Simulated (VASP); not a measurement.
Input of a VASP 6.6.1 run:

The input INCAR:

```
PREC = Accurate ; ENCUT = 520
EDIFF = 1E-6 ; ISMEAR = 0
SIGMA = 0.15 ; LREAL = False
LASPH = True ; NELM = 80
ALGO = Fast ; ISIF = 2
LWAVE = False ; LCHARG = True
GGA = PS ; LELF = True
LVHAR = True ; NBANDS = 18
```

The input KPOINTS:

```
regular mesh
0
Gamma
  16 16 16
```

Contents of POSCAR:

```
GaCo
1.0
    2.8831000000      0.0000000000      0.0000000000
    0.0000000000      2.8831000000      0.0000000000
    0.0000000000      0.0000000000      2.8831000000
Ga Co
1 1
Direct
    0.5000000000      0.5000000000      0.5000000000
   -0.0490518387     -0.0490518387     -0.0693697756
```

Potentials or basis: VASP PAW PBE potentials, release 64 (Ga_d, Co).

The run is started by

```bash
$ cat potpaw_PBE.64/Ga_d/POTCAR potpaw_PBE.64/Co/POTCAR > POTCAR
$ mpirun -np 1 vasp_std > vasp.out
```

(1) Predict the largest force.

(2) Predict the pressure.

(3) Estimate the band gap on the k mesh.

Answers

(1) 2.019 eV/Å.

(2) -1.5 GPa.

(3) zero (bands 11 and 12 overlap by 1.46 eV).

Caveat: the cell differs from its parent crystal (atom 2 (Co) moved by (-0.200, -0.200) A along [1 1 0] and z); the PAW data sets were made with another functional, which shifts forces and pressure a little; the run has no spin polarisation.

The PBEsol single point behind this (2 atoms in its input) took 9.5 min of wall time on one MPI rank of AMD EPYC 7R13 (Zen 3). The host was shared, so the time is rough.
